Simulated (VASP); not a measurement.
A run of VASP 6.6.1 is set up as follows.

INCAR

```
SYSTEM = BiSb
PREC = Accurate
ENCUT = 500
EDIFF = 1E-6
ISMEAR = 0
SIGMA = 0.03
LREAL = .FALSE.
LASPH = .TRUE.
NELM = 120
ALGO = Normal
ISIF = 2
LWAVE = .FALSE.
LCHARG = .FALSE.
NBANDS = 17
GGA_COMPAT = .FALSE.
```

The input KPOINTS:

```
Automatic mesh
0
G
  9 9 9
  0 0 0
```

File POSCAR:

```
BiSb
1.0
    2.2403752942      1.2934812792      3.6162644416
   -2.2403752942      1.2934812792      3.6162644416
    0.0000000000     -2.5869625584      3.6162644416
Sb Bi
1 1
Direct
    0.7561232414      0.7561232414      0.7561232414
    0.2364726165      0.2364726165      0.2364726165
```

Potentials or basis: VASP PAW LDA potentials, release 64 (Sb, Bi_d).

Run with:

```console
$ cat potpaw_LDA.64/Sb/POTCAR potpaw_LDA.64/Bi_d/POTCAR > POTCAR
$ mpirun -np 1 vasp_std > vasp.out
```

(1) Estimate the largest force.

(2) Estimate the band gap on the k mesh.

Results:

(1) 0.176 eV/Å.

(2) 0.12 eV (least direct gap 0.46 eV).

Caveat: spin-orbit coupling is left out, which moves the levels of the heavy elements.

Time and hardware: the LDA single point behind this (2 atoms in its input) took 58 s (wall time) on one MPI rank of Intel Xeon 8481C. The host was shared with other jobs.
